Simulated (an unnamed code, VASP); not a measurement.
One calculation of Cr2O3, two programs

File INCAR:

```
SYSTEM = Cr2O3
  PREC = Accurate
  ENCUT = 600
  EDIFF = 1E-6
  ISMEAR = -1
  SIGMA = 0.1
  LREAL = .FALSE.
  LASPH = .TRUE.
  NELM = 200
  ALGO = Normal
  ISIF = 2
  LWAVE = .FALSE.
  LCHARG = .FALSE.
  ISPIN = 2
  MAGMOM = 3 3 3 3 0 0 0 0 0 0
  LORBIT = 11
  LMAXMIX = 4
  LDAU = .TRUE.
  LDAUTYPE = 2
  LDAUL = 2 -1
  LDAUU = 3.7 0
  LDAUJ = 0 0
  LDAUPRINT = 1
  GGA = PE
  NBANDS = 57
  GGA_COMPAT = .FALSE.
```

File KPOINTS:

```
Automatic mesh
0
G
  4 4 4
  0 0 0
```

The input POSCAR:

```
Cr2O3
1.0
    2.4785004500      1.4309629000      4.5307700000
   -2.4785004500      1.4309629000      4.5307700000
    0.0000000000     -2.8619258000      4.5307700000
Cr O
4 6
Direct
    0.8474800000      0.8474800000      0.8474800000
    0.6525200000      0.6525200000      0.6525200000
    0.1525200000      0.1525200000      0.1525200000
    0.3474800000      0.3474800000      0.3474800000
    0.0558000000      0.4442000000      0.7500000000
    0.7500000000      0.0558000000      0.4442000000
    0.4442000000      0.7500000000      0.0558000000
    0.9442000000      0.5558000000      0.2500000000
    0.2500000000      0.9442000000      0.5558000000
    0.5558000000      0.2500000000      0.9442000000
```

Input for the unnamed code:

```yaml
crystal:
  lattice:
    - [2.47850045, 1.4309629, 4.53077]
    - [-2.47850045, 1.4309629, 4.53077]
    - [0.0, -2.8619258, 4.53077]
  atoms:
    - { symbol: Cr, position: [0.84748, 0.84748, 0.84748], spin: 3.0 }
    - { symbol: Cr, position: [0.65252, 0.65252, 0.65252], spin: 3.0 }
    - { symbol: Cr, position: [0.15252, 0.15252, 0.15252], spin: 3.0 }
    - { symbol: Cr, position: [0.34748, 0.34748, 0.34748], spin: 3.0 }
    - { symbol: O, position: [0.0558, 0.4442, 0.75] }
    - { symbol: O, position: [0.75, 0.0558, 0.4442] }
    - { symbol: O, position: [0.4442, 0.75, 0.0558] }
    - { symbol: O, position: [0.9442, 0.5558, 0.25] }
    - { symbol: O, position: [0.25, 0.9442, 0.5558] }
    - { symbol: O, position: [0.5558, 0.25, 0.9442] }
magnetization:
  spin_polarized: true
hamiltonian:
  xc: pbe
  pseudopotentials: { kind: paw }
  hubbard: { sites: [{ species: Cr, l: d, u_eff: 3.7 }] }
basis:
  ecutwfc: 420
kpoints:
  mp_grid: { grid: [4, 4, 4] }
scf:
  occupations: { method: fermi_dirac, width: 0.1 }
  lower_state_search: "off"
  algorithm: density_mixing
  mixing: { spin_hold: "off" }
output:
  forces: true
  stress: true
  write_density: true
  write_potential: true
  elf: true
  volumetric_format: npy
```

Alike in both runs: task single point; functional PBE; k mesh 4 × 4 × 4; occupations fermi-dirac, width 0.1 eV; collinear spin; Hubbard terms Cr d U = 3.7 eV.

|  | VASP | unnamed code |
| --- | --- | --- |
| version | VASP 6.6.1 | unnamed code |
| potentials or method | VASP PAW PBE potentials, release 64 (Cr_pv, O) | PAW, plane waves, scalar-relativistic |
| plane-wave cutoff (eV) | 600 | 420 |
| valence electrons in the cell | 84 | 92 |

|  | VASP | unnamed code | unnamed code less VASP |
| --- | --- | --- | --- |
| pressure (GPa) | 15.6 | 12.2 | -3.43 |
| traceless stress, the component that is largest in VASP (GPa) | -0.22 | -0.28 | -0.058 |
| rms of the force components (eV/Å) | 0.219 | 0.231 | +0.0118 |
| net moment per atom (μB) | 1.20 | 1.20 | 0.000 |
| size of the moment on the site where the two differ most (μB) | 2.97 | 2.48 | -0.491 |

Site moments also hang on the region over which each program counts them. The programs project onto different local orbitals, so the same U acts differently, and such runs can settle in different states. Atom by atom the forces differ by 0.043 eV/Å (rms over components). VASP's potentials hold 84 valence electrons a cell and the unnamed code's 92, so a difference there can come from the potentials and not from the codes.

Time and hardware:

- unnamed code: 4.3 s of wall time on 4 threads of an Arm Neoverse V2, started by `dft run input.yaml --threads 4 --pin off --max-ram 9216MiB --backend cpu --events-out ev --progress --plain --runs-dir out`.

Each time is that of a single run on a host shared with other jobs, which can slow it. A time includes anything else that the run computed. The unnamed code was a development build.
